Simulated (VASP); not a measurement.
# Al3Pd (Pm-3m) in VASP: further runs, part 2 of 2

VASP 6.6.1. The steps go on from the part before.

## Step 3: Single point, PBE

This run uses another cell than the first one, of 26.92 Å³/atom.

INCAR

```
ALGO     = Normal         # electronic algorithm
EDIFF    = 1E-6           # SCF threshold, eV
ENCUT    = 500            # plane-wave cutoff, eV
GGA      = PE             # functional
GGA_COMPAT= False        
ISIF     = 2              # what is computed and relaxed
ISMEAR   = -1             # smearing method
LASPH    = True           # aspherical terms in the spheres
LCHARG   = True           # write CHGCAR
LELF     = True           # ELF
LREAL    = False          # projectors in reciprocal space
LVHAR    = True         
LWAVE    = False          # write WAVECAR
NBANDS   = 18             # bands
NELM     = 120            # most SCF steps
PREC     = Accurate       # precision mode
SIGMA    = 0.05           # smearing width, eV
```

KPOINTS

```
k-points
0
Gamma
  5 5 5
```

POSCAR

```
Al3Pd
1.0
    4.7572565242      0.0000000000      0.0000000000
    0.0000000000      4.7572565242      0.0000000000
    0.0000000000      0.0000000000      4.7572565242
Pd Al
1 3
Direct
    0.0000000000      0.0000000000      0.0000000000
    0.5000000000      0.0000000000      0.0000000000
    0.0000000000      0.0000000000      0.5000000000
    0.0000000000      0.5000000000      0.0000000000
```

Potentials or basis: VASP PAW PBE potentials, release 64 (Pd, Al).

Run with:

```
cat potpaw_PBE.64/Pd/POTCAR potpaw_PBE.64/Al/POTCAR > POTCAR
mpirun -np 1 vasp_std > vasp.out
```

OUTCAR:

```text
EDIFF = 1E-6
   ENCUT = 500
   GGA = PE
   ISIF = 2
   ISMEAR = -1
   LASPH = True
   LREAL = False
   NELM = 120
   PREC = Accurate

 ion  position               nearest neighbor table
   1  0.000  0.000  0.000-   2 2.38   3 2.38   4 2.38   3 2.38   4 2.38   2 2.38
   2  0.500  0.000  0.000-   1 2.38   1 2.38   4 3.36   3 3.36   4 3.36   3 3.36   3 3.36   4 3.36
                             3 3.36   4 3.36
   3  0.000  0.000  0.500-   1 2.38   1 2.38   4 3.36   2 3.36   2 3.36   4 3.36   4 3.36   4 3.36
                             2 3.36   2 3.36
   4  0.000  0.500  0.000-   1 2.38   1 2.38   3 3.36   3 3.36   2 3.36   2 3.36   3 3.36   3 3.36
                             2 3.36   2 3.36

  LATTYP: Found a simple cubic cell.
 ALAT       =     4.7572565242

  Lattice vectors:

 A1 = (   4.7572565242,   0.0000000000,   0.0000000000)
 A2 = (   0.0000000000,   4.7572565242,   0.0000000000)
 A3 = (   0.0000000000,   0.0000000000,   4.7572565242)

Analysis of symmetry for initial positions (statically):
=====================================================================
 Subroutine PRICEL returns:
 Original cell was already a primitive cell.

 Routine SETGRP: Setting up the symmetry group for a
 simple cubic supercell.

 Subroutine GETGRP returns: Found 48 space group operations
 (whereof 48 operations were pure point group operations)
 out of a pool of 48 trial point group operations.

The static configuration has the point symmetry O_h .

Analysis of symmetry for dynamics (positions and initial velocities):
=====================================================================
 Subroutine PRICEL returns:
 Original cell was already a primitive cell.

 Routine SETGRP: Setting up the symmetry group for a
 simple cubic supercell.

 Subroutine GETGRP returns: Found 48 space group operations
 (whereof 48 operations were pure point group operations)
 out of a pool of 48 trial point group operations.

The dynamic configuration has the point symmetry O_h .

 Subroutine INISYM returns: Found 48 space group operations
 (whereof 48 operations are pure point group operations),
 and found     1 'primitive' translations

----------------------------------------------------------------------------------------

                                     Primitive cell

  volume of cell :     107.6638

  direct lattice vectors                    reciprocal lattice vectors
     4.757256524  0.000000000  0.000000000     0.210205188  0.000000000  0.000000000
     0.000000000  4.757256524  0.000000000     0.000000000  0.210205188  0.000000000
     0.000000000  0.000000000  4.757256524     0.000000000  0.000000000  0.210205188

  length of vectors
     4.757256524  4.757256524  4.757256524     0.210205188  0.210205188  0.210205188

  position of ions in fractional coordinates (direct lattice)
     0.000000000  0.000000000  0.000000000
     0.500000000  0.000000000  0.000000000
     0.000000000  0.000000000  0.500000000
     0.000000000  0.500000000  0.000000000

  ion indices of the primitive-cell ions
   primitive index   ion index
                 1           1
                 2           2
                 3           3
                 4           4
[... 24 lines left out ...]

 Found     10 irreducible k-points:

 Following reciprocal coordinates:
            Coordinates               Weight
  0.000000  0.000000  0.000000      1.000000
  0.200000  0.000000  0.000000      6.000000
  0.400000  0.000000  0.000000      6.000000
  0.200000  0.200000  0.000000     12.000000
  0.400000  0.200000  0.000000     24.000000
  0.400000  0.400000  0.000000     12.000000
  0.200000  0.200000  0.200000      8.000000
  0.400000  0.200000  0.200000     24.000000
  0.400000  0.400000  0.200000     24.000000
  0.400000  0.400000  0.400000      8.000000
   k-points           NKPTS =     10   k-points in BZ     NKDIM =     10   number of bands    NBANDS=     18
   number of dos      NEDOS =    301   number of ions     NIONS =      4
   total plane-waves  NPLWV =  46656
   dimension x,y,z NGX =    36 NGY =   36 NGZ =   36
   dimension x,y,z NGXF=    72 NGYF=   72 NGZF=   72
   ions per type =               1   3
   NGX,Y,Z   is equivalent  to a cutoff of  12.58, 12.58, 12.58 a.u.
   NGXF,Y,Z  is equivalent  to a cutoff of  25.16, 25.16, 25.16 a.u.
 SYSTEM =  unknown system
   PREC   = accura    normal or accurate (medium, high low for compatibility)
   ISTART =      0    job   : 0-new  1-cont  2-samecut
   ICHARG =      2    charge: 1-file 2-atom 10-const
   ISPIN  =      1    spin polarized calculation?
   LNONCOLLINEAR =      F non collinear calculations
   LSORBIT =      F    spin-orbit coupling
   LASPH  =      T    aspherical Exc in radial PAW
   ENCUT  =  500.0 eV  36.75 Ry    6.06 a.u.   8.67  8.67  8.67*2*pi/ulx,y,z
   NELM   =    120;   NELMIN=  2; NELMDL= -5     # of ELM steps
   EDIFF  = 0.1E-05   stopping-criterion for ELM
   LREAL  =      F    real-space projection
   EDIFFG = 0.1E-04   stopping-criterion for IOM
   NSW    =      0    number of steps for IOM
   IBRION =     -1    ionic relax: 0-MD 1-quasi-New 2-CG
   NFREE  =      0    steps in history (QN), initial steepest desc. (CG)
   ISIF   =      2    stress and relaxation
   ISYM   =      2    0-nonsym 1-usesym 2-fastsym
   POTIM  = 0.5000    time-step for ionic-motion
   TEBEG  =    0.0;   TEEND  =   0.0 temperature during run
   PSTRESS=    0.0 pullay stress
   NELECT =      19.0000    total number of electrons
   NUPDOWN=      -1.0000    fix difference up-down
   EMIN   =  10.00;   EMAX   =-10.00  energy-range for DOS
   EFERMI =   0.00;   METHOD = LEGACY
   ISMEAR =    -1;   SIGMA  =   0.05  broadening in eV -4-tet -1-fermi 0-gaus
   EFERMI_NEDOS =   21; number of points for ismear=-14 and -15
   IALGO  =     38    algorithm
   IMIX   =      4    mixing-type and parameters
     AMIX     =   0.40;   BMIX     =  1.00
     AMIX_MAG =   1.60;   BMIX_MAG =  1.00
  volume/ion in A,a.u.               =      26.92       181.64
  Fermi-wavevector in a.u.,A,eV,Ry     =   0.918268  1.735275 11.472652  0.843216
  Thomas-Fermi vector in A             =   2.043331
   LORBIT       =      0    0 simple, 1 ext, 2 COOP (PROOUT), +10 PAW based schemes
   GGA     = PE    functional components
   LHFCALC =     F    Hartree Fock is set to
   AEXX    =    0.0000 exact exchange contribution
   IVDW    =     0    specifies the selected vdW correction
   LEPSILON=     F    determine dielectric tensor
   LRPA    =     F    only Hartree local field effects (RPA)
 non-spin polarized calculation
  energy-cutoff  :      500.00
  volume of cell :      107.66
 maximum number of plane-waves:      2777
 NGX is ok and might be reduce to    36

 number of electron      18.9999998 magnetization

 Free energy of the ion-electron system (eV)
  ---------------------------------------------------
  ext. energy  EPLUGINS =         0.00000000
  ---------------------------------------------------
  free energy    TOTEN  =       -16.16656730 eV

  energy without entropy =      -16.16196792  energy(sigma->0) =      -16.16426761

 E-fermi :   4.1745     XC(G=0):  -8.3371

 val. band max:        4.1083684232   @ k =   0.0000   0.0000   0.0000
 cond. band min:       4.2470126315   @ k =   0.2000   0.0000   0.0000
 fundamental gap:      0.1386442083
 Fermi energy:         4.1745437879

 k-point     1 :       0.0000    0.0000    0.0000
  band No.  band energies     occupation
      1      -4.3440      2.00000
      2      -2.0969      2.00000
      3      -2.0969      2.00000
      4      -0.5416      2.00000
      5      -0.5416      2.00000
      6      -0.5416      2.00000
[... 187 lines left out ...]
      5      -0.9843      2.00000
      6      -0.9764      2.00000
[... 10 lines left out ...]
     17      11.6264      0.00000
     18      11.6264      0.00000

------------------------ aborting loop because EDIFF is reached ----------------------------------------

  FORCE on cell =-STRESS in cart. coord.  units (eV):
  Direction    XX          YY          ZZ          XY          YZ          ZX
  --------------------------------------------------------------------------------------
  -------------------------------------------------------------------------------------
  Total       -0.0163161     -0.0163161     -0.0163161      0.0000000      0.0000000      0.0000000
  in kB       -0.2428043     -0.2428043     -0.2428043      0.0000000      0.0000000      0.0000000
  external PRESSURE =      -0.2428043 kB  Pullay stress =       0.0000000 kB

 VOLUME and BASIS-vectors are now :
 -----------------------------------------------------------------------------
  energy-cutoff  :      500.00
  volume of cell :      107.66
      direct lattice vectors                 reciprocal lattice vectors
     4.757256524  0.000000000  0.000000000     0.210205188  0.000000000  0.000000000
     0.000000000  4.757256524  0.000000000     0.000000000  0.210205188  0.000000000
     0.000000000  0.000000000  4.757256524     0.000000000  0.000000000  0.210205188

 POSITION                                       TOTAL-FORCE (eV/Angst)
 -----------------------------------------------------------------------------------
      0.00000      0.00000      0.00000         0.000000      0.000000      0.000000
      2.37863      0.00000      0.00000         0.000000      0.000000      0.000000
      0.00000      0.00000      2.37863         0.000000      0.000000      0.000000
      0.00000      2.37863      0.00000         0.000000      0.000000      0.000000
 -----------------------------------------------------------------------------------
    total drift:                                0.000000     -0.000000     -0.000000

  FREE ENERGIE OF THE ION-ELECTRON SYSTEM (eV)
  ---------------------------------------------------
  free  energy   TOTEN  =       -16.1665673034 eV

  energy  without entropy=      -16.1619679232  energy(sigma->0) =      -16.16426761
```

Run time: 16 s. Hardware: 1 thread of Intel Xeon (Emerald Rapids), shared host; peak memory 0.21 GiB.

Results:

* Free energy: -16.1666 eV
* Pressure: 0.0 GPa
* Band gap on the k mesh: zero (an odd number of electrons rules out a gap without spin polarisation)

The gap in the log of VASP goes by the Fermi energy; the results here count the filled bands.